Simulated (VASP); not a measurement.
# TiB2 (P6/mmm) in VASP: notebook

Runs on TiB2. Level: PBE. Tasks: single point.

Everything below comes from runs of VASP 6.6.1. Logs are shortened: lines on timing, memory, paths and dates and some standing lists are left out, and cuts for length are marked.

**1. The cell of the first run**

It takes space group P6/mmm (No. 191, hexagonal). The conventional cell has a = 3.120 Å, b = 3.120 Å, c = 3.043 Å, α = 90.00°, β = 90.00°, γ = 120.00°. Within 3.2 Å of Ti (site symmetry 6/mmm) lie 12 B at 2.36 Å and 8 Ti at 3.04 to 3.12 Å. B (site symmetry -6m2) has 3 B at 1.80 Å and 6 Ti at 2.36 Å within 2.4 Å.

**2. Single point, PBE**

INCAR reads:

```
  PREC = Accurate
  ENCUT = 500
  EDIFF = 1E-6
  ISMEAR = -1
  SIGMA = 0.1
  LREAL = F
  LASPH = T
  NELM = 120
  ALGO = Normal
  ISIF = 2
  LWAVE = F
  LCHARG = T
  GGA = PE
  LELF = T
  LVHAR = T
  NBANDS = 16
  GGA_COMPAT = F
```

KPOINTS reads:

```
regular mesh
0
Gamma
  13 13 11
```

POSCAR reads:

```
TiB2
1.0
    3.1200760000      0.0000000000      0.0000000000
   -1.5600380000      2.7020650745      0.0000000000
    0.0000000000      0.0000000000      3.0430766330
Ti B
1 2
Direct
    0.0000000000      0.0000000000      0.0000000000
    0.3333333333      0.6666666667      0.5000000000
    0.6666666667      0.3333333333      0.5000000000
```

Potentials or basis: VASP PAW PBE potentials, release 64 (Ti_sv, B).

Launch:

```bash
> cat potpaw_PBE.64/Ti_sv/POTCAR potpaw_PBE.64/B/POTCAR > POTCAR
> mpirun -np 1 vasp_std > vasp.out
```

OUTCAR:

```text
PREC = Accurate
   ENCUT = 500
   EDIFF = 1E-6
   ISMEAR = -1
   LREAL = F
   LASPH = T
   NELM = 120
   ISIF = 2
   GGA = PE

 ion  position               nearest neighbor table
   1  0.000  0.000  0.000-   2 2.36   2 2.36   3 2.36   3 2.36   2 2.36   3 2.36   2 2.36   3 2.36
                             3 2.36   3 2.36   2 2.36   2 2.36
   2  0.333  0.667  0.500-   3 1.80   3 1.80   3 1.80   1 2.36   1 2.36   1 2.36   1 2.36   1 2.36
                             1 2.36
   3  0.667  0.333  0.500-   2 1.80   2 1.80   2 1.80   1 2.36   1 2.36   1 2.36   1 2.36   1 2.36
                             1 2.36

  LATTYP: Found a hexagonal cell.
 ALAT       =     3.1200760000
 C/A-ratio  =     0.9753213169

  Lattice vectors:

 A1 = (   3.1200760000,   0.0000000000,   0.0000000000)
 A2 = (  -1.5600380000,   2.7020650745,   0.0000000000)
 A3 = (   0.0000000000,   0.0000000000,   3.0430766330)

Analysis of symmetry for initial positions (statically):
=====================================================================
 Subroutine PRICEL returns:
 Original cell was already a primitive cell.

 Routine SETGRP: Setting up the symmetry group for a
 hexagonal supercell.

 Subroutine GETGRP returns: Found 24 space group operations
 (whereof 24 operations were pure point group operations)
 out of a pool of 24 trial point group operations.

The static configuration has the point symmetry D_6h.

Analysis of symmetry for dynamics (positions and initial velocities):
=====================================================================
 Subroutine PRICEL returns:
 Original cell was already a primitive cell.

 Routine SETGRP: Setting up the symmetry group for a
 hexagonal supercell.

 Subroutine GETGRP returns: Found 24 space group operations
 (whereof 24 operations were pure point group operations)
 out of a pool of 24 trial point group operations.

The dynamic configuration has the point symmetry D_6h.

 Subroutine INISYM returns: Found 24 space group operations
 (whereof 24 operations are pure point group operations),
 and found     1 'primitive' translations

----------------------------------------------------------------------------------------

                                     Primitive cell

  volume of cell :      25.6551

  direct lattice vectors                    reciprocal lattice vectors
     3.120076000  0.000000000  0.000000000     0.320505013  0.185043656  0.000000000
    -1.560038000  2.702065075  0.000000000     0.000000000  0.370087312  0.000000000
     0.000000000  0.000000000  3.043076633     0.000000000  0.000000000  0.328614794

  length of vectors
     3.120076000  3.120075997  3.043076633     0.370087312  0.370087312  0.328614794

  position of ions in fractional coordinates (direct lattice)
     0.000000000  0.000000000  0.000000000
     0.333333333  0.666666667  0.500000000
     0.666666667  0.333333333  0.500000000

  ion indices of the primitive-cell ions
   primitive index   ion index
                 1           1
                 2           2
                 3           3

----------------------------------------------------------------------------------------

 KPOINTS: regular mesh

Automatic generation of k-mesh.
 Grid dimensions read from file:
 generate k-points for:   13   13   11

 Generating k-lattice:

  Cartesian coordinates                     Fractional coordinates (reciprocal lattice)
     0.024654232  0.014234127  0.000000000     0.076923077 -0.000000000  0.000000000
     0.000000000  0.028468255  0.000000000     0.000000000  0.076923077  0.000000000
     0.000000000  0.000000000  0.029874072     0.000000000  0.000000000  0.090909091

  Length of vectors
     0.028468255  0.028468255  0.029874072

  Shift w.r.t. Gamma in fractional coordinates (k-lattice)
     0.000000000  0.000000000  0.000000000

 Subroutine IBZKPT returns following result:
 ===========================================

 Found    126 irreducible k-points:

 Following reciprocal coordinates:
            Coordinates               Weight
  0.000000  0.000000  0.000000      1.000000
  0.076923  0.000000  0.000000      6.000000
  0.153846  0.000000  0.000000      6.000000
  0.230769  0.000000  0.000000      6.000000
  0.307692  0.000000  0.000000      6.000000
  0.384615  0.000000  0.000000      6.000000
[... 16 lines left out ...]
  0.076923  0.000000  0.090909     12.000000
  0.153846  0.000000  0.090909     12.000000
 [... further k-points ...]
   k-points           NKPTS =    126   k-points in BZ     NKDIM =    126   number of bands    NBANDS=     16
   number of dos      NEDOS =    301   number of ions     NIONS =      3
   total plane-waves  NPLWV =  13824
   dimension x,y,z NGX =    24 NGY =   24 NGZ =   24
   dimension x,y,z NGXF=    48 NGYF=   48 NGZF=   48
   ions per type =               1   2
   NGX,Y,Z   is equivalent  to a cutoff of  12.79, 12.79, 13.11 a.u.
   NGXF,Y,Z  is equivalent  to a cutoff of  25.58, 25.58, 26.22 a.u.
 SYSTEM =  unknown system
   PREC   = accura    normal or accurate (medium, high low for compatibility)
   ISTART =      0    job   : 0-new  1-cont  2-samecut
   ICHARG =      2    charge: 1-file 2-atom 10-const
   ISPIN  =      1    spin polarized calculation?
   LNONCOLLINEAR =      F non collinear calculations
   LSORBIT =      F    spin-orbit coupling
   LASPH  =      T    aspherical Exc in radial PAW
   ENCUT  =  500.0 eV  36.75 Ry    6.06 a.u.   5.69  5.69  5.55*2*pi/ulx,y,z
   NELM   =    120;   NELMIN=  2; NELMDL= -5     # of ELM steps
   EDIFF  = 0.1E-05   stopping-criterion for ELM
   LREAL  =      F    real-space projection
   EDIFFG = 0.1E-04   stopping-criterion for IOM
   NSW    =      0    number of steps for IOM
   IBRION =     -1    ionic relax: 0-MD 1-quasi-New 2-CG
   NFREE  =      0    steps in history (QN), initial steepest desc. (CG)
   ISIF   =      2    stress and relaxation
   ISYM   =      2    0-nonsym 1-usesym 2-fastsym
   POTIM  = 0.5000    time-step for ionic-motion
   TEBEG  =    0.0;   TEEND  =   0.0 temperature during run
   PSTRESS=    0.0 pullay stress
   NELECT =      18.0000    total number of electrons
   NUPDOWN=      -1.0000    fix difference up-down
   EMIN   =  10.00;   EMAX   =-10.00  energy-range for DOS
   EFERMI =   0.00;   METHOD = LEGACY
   ISMEAR =    -1;   SIGMA  =   0.10  broadening in eV -4-tet -1-fermi 0-gaus
   EFERMI_NEDOS =   21; number of points for ismear=-14 and -15
   IALGO  =     38    algorithm
   IMIX   =      4    mixing-type and parameters
     AMIX     =   0.40;   BMIX     =  1.00
     AMIX_MAG =   1.60;   BMIX_MAG =  1.00
  volume/ion in A,a.u.               =       8.55        57.71
  Fermi-wavevector in a.u.,A,eV,Ry     =   1.454703  2.748990 28.792122  2.116161
  Thomas-Fermi vector in A             =   2.571823
   LORBIT       =      0    0 simple, 1 ext, 2 COOP (PROOUT), +10 PAW based schemes
   GGA     = PE    functional components
   LHFCALC =     F    Hartree Fock is set to
   AEXX    =    0.0000 exact exchange contribution
   IVDW    =     0    specifies the selected vdW correction
   LEPSILON=     F    determine dielectric tensor
   LRPA    =     F    only Hartree local field effects (RPA)
 non-spin polarized calculation
  energy-cutoff  :      500.00
  volume of cell :       25.66
 maximum number of plane-waves:       663
 NGX is ok and might be reduce to    24

 number of electron      18.0000000 magnetization

 Free energy of the ion-electron system (eV)
  ---------------------------------------------------
  ext. energy  EPLUGINS =         0.00000000
  ---------------------------------------------------
  free energy    TOTEN  =       -24.27755067 eV

  energy without entropy =      -24.26438402  energy(sigma->0) =      -24.27096735

 E-fermi :   9.9608     XC(G=0): -12.7883

 val. band max:        9.9474243526   @ k =   0.0769   0.0000   0.4545
 cond. band min:       9.9761645921   @ k =   0.0769   0.0769   0.2727
 fundamental gap:      0.0287402396
 Fermi energy:         9.9608066532

 k-point     1 :       0.0000    0.0000    0.0000
  band No.  band energies     occupation
      1     -46.8177      2.00000
      2     -23.0798      2.00000
      3     -22.9335      2.00000
      4     -22.9335      2.00000
      5      -3.3763      2.00000
      6       6.8494      2.00000
[... 8 lines left out ...]
     15      15.1174      0.00000
     16      15.5026      0.00000

 k-point     2 :       0.0769    0.0000    0.0000
  band No.  band energies     occupation
      1     -46.8154      2.00000
      2     -23.0769      2.00000
      3     -22.9527      2.00000
      4     -22.9379      2.00000
      5      -3.2660      2.00000
      6       6.5407      2.00000
[... 8 lines left out ...]
     15      15.9626      0.00000
     16      16.0059      0.00000

 k-point     3 :       0.1538    0.0000    0.0000
  band No.  band energies     occupation
      1     -46.8092      2.00000
      2     -23.0688      2.00000
      3     -23.0058      2.00000
      4     -22.9501      2.00000
      5      -2.9407      2.00000
      6       5.7389      2.00000
[... 8 lines left out ...]
     15      17.2088      0.00000
     16      17.4517      0.00000

 k-point     4 :       0.2308    0.0000    0.0000
  band No.  band energies     occupation
      1     -46.8003      2.00000
      2     -23.0798      2.00000
      3     -23.0575      2.00000
      4     -22.9673      2.00000
      5      -2.4161      2.00000
      6       4.6749      2.00000
[... 8 lines left out ...]
     15      17.5663      0.00000
     16      18.6881      0.00000
[... 324 lines left out ...]
 k-point    22 :       0.0000    0.0000    0.0909
  band No.  band energies     occupation
      1     -46.8154      2.00000
      2     -23.1057      2.00000
      3     -22.9311      2.00000
      4     -22.9311      2.00000
      5      -3.2491      2.00000
      6       6.9505      2.00000
[... 8 lines left out ...]
     15      15.6973      0.00000
     16      15.6973      0.00000

 k-point    23 :       0.0769    0.0000    0.0909
  band No.  band energies     occupation
      1     -46.8132      2.00000
      2     -23.1027      2.00000
      3     -22.9502      2.00000
      4     -22.9355      2.00000
      5      -3.1410      2.00000
      6       6.6297      2.00000
[... 8 lines left out ...]
     15      16.1227      0.00000
     16      16.2883      0.00000

 k-point    24 :       0.1538    0.0000    0.0909
  band No.  band energies     occupation
      1     -46.8069      2.00000
      2     -23.0944      2.00000
      3     -23.0028      2.00000
      4     -22.9476      2.00000
      5      -2.8222      2.00000
      6       5.8030      2.00000
[... 8 lines left out ...]
     15      16.8985      0.00000
     16      17.5515      0.00000

 [... further k-points ...]

------------------------ aborting loop because EDIFF is reached ----------------------------------------

  FORCE on cell =-STRESS in cart. coord.  units (eV):
  Direction    XX          YY          ZZ          XY          YZ          ZX
  --------------------------------------------------------------------------------------
  -------------------------------------------------------------------------------------
  Total       -2.1099147     -2.1099147      3.3572694      0.0000000     -0.0000000      0.0000000
  in kB     -131.7654673   -131.7654670    209.6635397      0.0000000     -0.0000000      0.0000000
  external PRESSURE =     -17.9557982 kB  Pullay stress =       0.0000000 kB

 VOLUME and BASIS-vectors are now :
 -----------------------------------------------------------------------------
  energy-cutoff  :      500.00
  volume of cell :       25.66
      direct lattice vectors                 reciprocal lattice vectors
     3.120076000  0.000000000  0.000000000     0.320505013  0.185043656  0.000000000
    -1.560038000  2.702065075  0.000000000     0.000000000  0.370087312  0.000000000
     0.000000000  0.000000000  3.043076633     0.000000000  0.000000000  0.328614794

 POSITION                                       TOTAL-FORCE (eV/Angst)
 -----------------------------------------------------------------------------------
      0.00000      0.00000      0.00000        -0.000000      0.000000      0.000000
     -0.00000      1.80138      1.52154        -0.000000      0.000000      0.000000
      1.56004      0.90069      1.52154         0.000000      0.000000      0.000000
 -----------------------------------------------------------------------------------
    total drift:                               -0.000000      0.000000      0.000000

  FREE ENERGIE OF THE ION-ELECTRON SYSTEM (eV)
  ---------------------------------------------------
  free  energy   TOTEN  =       -24.2775506677 eV

  energy  without entropy=      -24.2643840230  energy(sigma->0) =      -24.27096735
```

It used 39 s of CPU time on 1 thread of Intel(R) Xeon(R) Processor (Emerald Rapids), on a shared host.

Results:

* Free energy: -24.2776 eV
* Pressure: -1.8 GPa
* Band gap on the k mesh: zero (bands 9 and 10 overlap by 1.11 eV)

Caveat: the stress differs along the axes, from -13 to 21 GPa.

**3. Single point, PBE**

INCAR reads:

```
PREC = Accurate
ENCUT = 500
EDIFF = 1E-6
ISMEAR = -1
SIGMA = 0.1
LREAL = False
LASPH = True
NELM = 120
ALGO = Normal
ISIF = 2
LWAVE = False
LCHARG = False
GGA = PE
NBANDS = 16
GGA_COMPAT = False
```

KPOINTS reads:

```
Automatic mesh
0
Gamma
  13 13 11
```

POSCAR reads:

```
TiB2
1.0
    2.9837620000      0.0000000000      0.0000000000
   -1.4918810000      2.5840136878      0.0000000000
    0.0000000000      0.0000000000      3.3274755856
Ti B
1 2
Direct
    0.0000000000      0.0000000000      0.0000000000
    0.3333333333      0.6666666667      0.5000000000
    0.6666666667      0.3333333333      0.5000000000
```

Potentials or basis: VASP PAW PBE potentials, release 64 (Ti_sv, B).

Launch:

```bash
> cat potpaw_PBE.64/Ti_sv/POTCAR potpaw_PBE.64/B/POTCAR > POTCAR
> mpirun -np 1 vasp_std > vasp.out
```

Wall time 34 s (1 thread of Intel Xeon 8481C, shared host); peak memory 0.17 GiB.

It converged, with:

```
Free energy            : -24.3857 eV
Pressure               : 2.4 GPa
Band gap on the k mesh : zero (bands 9 and 10 overlap by 0.58 eV)
```

Stress tensor (GPa, compression positive):
```
  8.93   0.00   0.00
  0.00   8.93   0.00
  0.00   0.00 -10.72
```

Levels at points of the mesh, in eV from the Fermi level:
```
           k point  band 6  band 7  band 8  band 9  band 10  band 11  band 12  band 13
(0.00, 0.00, 0.00)   -2.84   -2.31   -2.31   -2.26     1.86     1.86     3.36     3.36
```

Caveat: the stress differs along the axes, from -11 to 9 GPa.

The gap in the log of VASP goes by the Fermi energy; the results here count the filled bands.